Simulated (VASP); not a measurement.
# TmGa3Hg3As2N4 (P1) in VASP: single point with PBE

Aim: the single point of TmGa3Hg3As2N4 with PBE.

Everything below comes from runs of VASP 6.6.1. Logs are shortened: lines on timing, memory, paths and dates and some standing lists are left out, and cuts for length are marked.

**1. The cell of the first run**

The typed cell holds 13 atoms: a = 3.369 Å, b = 8.257 Å, c = 9.969 Å, α = 105.59°, β = 91.96°, γ = 90.22°.

**2. Single point, PBE**

INCAR reads:

```
ALGO = Normal
EDIFF = 1E-6
ENCUT = 600
GGA = PE
GGA_COMPAT = False
ISIF = 2
ISMEAR = 0
LASPH = True
LCHARG = False
LMAXMIX = 6
LREAL = False
LWAVE = False
NBANDS = 69
NELM = 200
PREC = Accurate
SIGMA = 0.2
```

KPOINTS reads:

```
k-points
0
Gamma
  6 4 2
```

POSCAR reads:

```
TmGa3Hg3As2N4
1.0
    3.3691525855      0.0025396353      0.0250031816
   -0.0380408597      8.2564684703      0.0624797238
   -0.4100730065     -2.7542568783      9.5725160797
Tm Ga Hg As N
1 3 3 2 4
Direct
    0.2971463018      0.8233380341      0.6882251509
    0.2826742652      0.2115854534      0.5583490277
    0.7728167088      0.8572413036      0.4508687399
    0.7774630782      0.4578125284      0.4942284531
    0.6076651404      0.7567405998      0.1915490575
    0.2756514727      0.2535615411      0.1900729238
    0.8109637080      0.4039214404      0.8669355624
    0.2932682922      0.1540109698      0.9289070172
    0.3308983162      0.6851188764      0.9360766380
    0.7907445298      0.3182992426      0.6283361625
    0.7850591610      0.6965496136      0.5736546409
    0.2781335776      0.9740565448      0.5309859177
    0.2678764482      0.3513317721      0.4060846784
```

Potentials or basis: VASP PAW PBE potentials, release 64 (Tm_3, Ga_d, Hg, As, N), 4f in core.

Command:

```sh
> cat potpaw_PBE.64/Tm_3/POTCAR potpaw_PBE.64/Ga_d/POTCAR potpaw_PBE.64/Hg/POTCAR potpaw_PBE.64/As/POTCAR potpaw_PBE.64/N/POTCAR > POTCAR
> mpirun -np 1 vasp_std > vasp.out
```

OUTCAR:

```text
EDIFF = 1E-6
   ENCUT = 600
   GGA = PE
   ISIF = 2
   ISMEAR = 0
   LASPH = True
   LREAL = False
   NELM = 200
   PREC = Accurate

 ion  position               nearest neighbor table
   1  0.297  0.823  0.688-  11 2.14  11 2.15  12 2.25   3 2.98   3 2.98   9 2.99   8 3.11
   2  0.283  0.212  0.558-  12 1.91  10 1.94  10 1.94  13 2.14   4 2.84   4 2.84
   3  0.773  0.857  0.451-  12 1.99  12 2.01  11 2.03   5 2.54   1 2.98   1 2.98
   4  0.777  0.458  0.494-  11 1.92  10 1.99  13 1.99  13 1.99   2 2.84   2 2.84
   5  0.608  0.757  0.192-   3 2.54   9 2.59   7 3.81
   6  0.276  0.254  0.190-  13 2.09   8 2.51
   7  0.811  0.404  0.867-  10 2.29   9 2.78   8 2.81   9 2.82   8 2.90   5 3.81
   8  0.293  0.154  0.929-   6 2.51   7 2.81   7 2.90   1 3.11
   9  0.331  0.685  0.936-   5 2.59   7 2.78   7 2.82   1 2.99
  10  0.791  0.318  0.628-   2 1.94   2 1.94   4 1.99   7 2.29
  11  0.785  0.697  0.574-   4 1.92   3 2.03   1 2.14   1 2.15
  12  0.278  0.974  0.531-   2 1.91   3 1.99   3 2.01   1 2.25
  13  0.268  0.351  0.406-   4 1.99   4 1.99   6 2.09   2 2.14

  LATTYP: Found a triclinic cell.
 ALAT       =    10.4134756787
 B/A-ratio  =     0.3235467602
 C/A-ratio  =     0.7928949716
 COS(alpha) =     0.0037971966
 COS(beta)  =     0.2585704688
 COS(gamma) =     0.2907911243

  Lattice vectors:

 A1 = (  -2.9590795790,   2.7517172430,  -9.5975192613)
 A2 = (  -3.3691525855,  -0.0025396353,  -0.0250031816)
 A3 = (  -0.0380408597,   8.2564684703,   0.0624797238)

Analysis of symmetry for initial positions (statically):
=====================================================================
 Subroutine PRICEL returns:
 Original cell was already a primitive cell.

 Routine SETGRP: Setting up the symmetry group for a
 triclinic supercell.

 Subroutine GETGRP returns: Found  1 space group operations
 (whereof  1 operations were pure point group operations)
 out of a pool of  2 trial point group operations.

The static configuration has the point symmetry C_1 .

Analysis of symmetry for dynamics (positions and initial velocities):
=====================================================================
 Subroutine PRICEL returns:
 Original cell was already a primitive cell.

 Routine SETGRP: Setting up the symmetry group for a
 triclinic supercell.

 Subroutine GETGRP returns: Found  1 space group operations
 (whereof  1 operations were pure point group operations)
[... 135 lines left out ...]
   NELECT =     114.0000    total number of electrons
   NUPDOWN=      -1.0000    fix difference up-down
   EMIN   =  10.00;   EMAX   =-10.00  energy-range for DOS
   EFERMI =   0.00;   METHOD = LEGACY
   ISMEAR =     0;   SIGMA  =   0.20  broadening in eV -4-tet -1-fermi 0-gaus
   EFERMI_NEDOS =   21; number of points for ismear=-14 and -15
   IALGO  =     38    algorithm
   IMIX   =      4    mixing-type and parameters
     AMIX     =   0.40;   BMIX     =  1.00
     AMIX_MAG =   1.60;   BMIX_MAG =  1.00
  volume/ion in A,a.u.               =      20.53       138.57
  Fermi-wavevector in a.u.,A,eV,Ry     =   1.232821  2.329694 20.678788  1.519848
  Thomas-Fermi vector in A             =   2.367576
   LORBIT       =      0    0 simple, 1 ext, 2 COOP (PROOUT), +10 PAW based schemes
   GGA     = PE    functional components
   LHFCALC =     F    Hartree Fock is set to
   AEXX    =    0.0000 exact exchange contribution
   IVDW    =     0    specifies the selected vdW correction
   LEPSILON=     F    determine dielectric tensor
   LRPA    =     F    only Hartree local field effects (RPA)
 non-spin polarized calculation
 Gauss-broadening in eV      SIGMA  =   0.20
  energy-cutoff  :      600.00
  volume of cell :      266.95
 maximum number of plane-waves:      8940
   NGX = 13   NGY = 33   NGZ = 39

 number of electron     114.0000007 magnetization

 Free energy of the ion-electron system (eV)
  ---------------------------------------------------
  ext. energy  EPLUGINS =         0.00000000
  ---------------------------------------------------
  free energy    TOTEN  =       -58.11098730 eV

  energy without entropy =      -58.06969609  energy(sigma->0) =      -58.09034170

 E-fermi :   2.7412     XC(G=0):  -9.5770

 val. band max:        2.6744854391   @ k =  -0.1667   0.2500  -0.0000
 cond. band min:       2.7989868628   @ k =   0.1667   0.5000   0.5000
 fundamental gap:      0.1245014236
 Fermi energy:         2.7411641363

 k-point     1 :       0.0000    0.0000    0.0000
  band No.  band energies     occupation
      1     -22.0804      2.00000
      2     -22.0048      2.00000
      3     -21.8210      2.00000
      4     -12.9312      2.00000
      5     -12.6196      2.00000
      6     -12.5107      2.00000
[... 1717 lines left out ...]
     68       7.7313      0.00000
     69       8.0520      0.00000

 [... further k-points ...]

------------------------ aborting loop because EDIFF is reached ----------------------------------------

  FORCE on cell =-STRESS in cart. coord.  units (eV):
  Direction    XX          YY          ZZ          XY          YZ          ZX
  --------------------------------------------------------------------------------------
  -------------------------------------------------------------------------------------
  Total        0.7001100      0.4730618      1.2795941     -0.0015098      0.0560214      0.0325886
  in kB        4.2019198      2.8392224      7.6798674     -0.0090613      0.3362294      0.1955903
  external PRESSURE =       4.9070032 kB  Pullay stress =       0.0000000 kB

 VOLUME and BASIS-vectors are now :
 -----------------------------------------------------------------------------
  energy-cutoff  :      600.00
  volume of cell :      266.95
      direct lattice vectors                 reciprocal lattice vectors
     3.369152586  0.002539635  0.025003182     0.296712548  0.001268126  0.013075617
    -0.038040860  8.256468470  0.062479724    -0.000349039  0.120852528  0.034757401
    -0.410073007 -2.754256878  9.572516080    -0.000772728 -0.000792116  0.104204728

 POSITION                                       TOTAL-FORCE (eV/Angst)
 -----------------------------------------------------------------------------------
      0.68759      4.90307      6.64692         0.001846      0.055377      0.233658
      0.71536      0.20983      5.36509        -0.003064     -0.021919      0.004995
      2.38624      5.83794      4.38883         0.001104      0.017124     -0.009353
      2.39931      2.42066      4.77905         0.000914      0.007413     -0.007351
      1.93998      5.72197      1.89608         0.006848     -0.003736      0.012160
      0.84112      1.57071      1.84221         0.006005     -0.019088     -0.112513
      2.36139      0.94926      8.34427        -0.001408     -0.003583      0.032769
      0.60129     -1.28612      8.90893         0.004891     -0.019664     -0.038237
      0.70492      3.07931      9.01169        -0.010964      0.024953     -0.008835
      2.39437      0.89944      6.05442         0.005225     -0.006371     -0.040525
      2.38325      4.17304      5.55447        -0.005199     -0.138434     -0.161398
      0.68228      6.58050      5.15068         0.002979      0.077280     -0.049941
      0.72263      1.78298      3.91590        -0.009176      0.030647      0.144571
 -----------------------------------------------------------------------------------
    total drift:                                0.000286     -0.000969     -0.000826

  FREE ENERGIE OF THE ION-ELECTRON SYSTEM (eV)
  ---------------------------------------------------
  free  energy   TOTEN  =       -58.1109873019 eV

  energy  without entropy=      -58.0696960895  energy(sigma->0) =      -58.09034170
```

OSZICAR:

```text
N       E                     dE             d eps       ncg     rms          rms(c)
DAV:   1     0.152255038413E+04    0.15226E+04   -0.52704E+04  4331   0.229E+03
DAV:   2     0.256984872892E+03   -0.12656E+04   -0.12115E+04  3888   0.738E+02
DAV:   3    -0.367438440705E+02   -0.29373E+03   -0.27835E+03  4995   0.244E+02
[... 11 lines left out ...]
DAV:  15    -0.581109689520E+02   -0.32365E-04   -0.37066E-04  5688   0.144E-01    0.221E-02
DAV:  16    -0.581109800169E+02   -0.11065E-04   -0.96876E-05  5848   0.662E-02    0.103E-02
DAV:  17    -0.581109854834E+02   -0.54664E-05   -0.17444E-05  4640   0.575E-02    0.666E-03
DAV:  18    -0.581109870366E+02   -0.15533E-05   -0.86277E-06  4360   0.248E-02    0.410E-03
DAV:  19    -0.581109873019E+02   -0.26521E-06   -0.34428E-06  3832   0.145E-02
   1 F= -.58110987E+02 E0= -.58090342E+02  d E =-.412912E-01
```

Wall time 25 min (1 thread of Intel Xeon Platinum 8259CL at 2.50GHz (Skylake/Cascade Lake), shared host); peak memory 0.8 GiB.

Results:

```
Free energy            : -58.1110 eV
Pressure               : 0.5 GPa
Largest force          : 0.240 eV/Å
Band gap on the k mesh : zero (bands 57 and 58 overlap by 2.02 eV)
```

Forces on the atoms (eV/Å):
```
Tm   0.002  0.055  0.234
Ga  -0.003 -0.022  0.005
Ga   0.001  0.017 -0.009
Ga   0.001  0.007 -0.007
Hg   0.007 -0.004  0.012
Hg   0.006 -0.019 -0.113
Hg  -0.001 -0.004  0.033
As   0.005 -0.020 -0.038
As  -0.011  0.025 -0.009
N    0.005 -0.006 -0.041
N   -0.005 -0.138 -0.161
N    0.003  0.077 -0.050
N   -0.009  0.031  0.145
```

Stress tensor (GPa, compression positive):
```
0.42 0.00 0.02
0.00 0.28 0.03
0.02 0.03 0.77
```

Caveat: spin-orbit coupling is left out, which moves the levels of the heavy elements; the 4f electrons are frozen in the core, so they carry no moment and show no levels; the run has no spin polarisation. Spin polarisation is off, so any magnetic state and its effect on volume and gap are missing.

The gap in the log of VASP goes by the Fermi energy; the results here count the filled bands.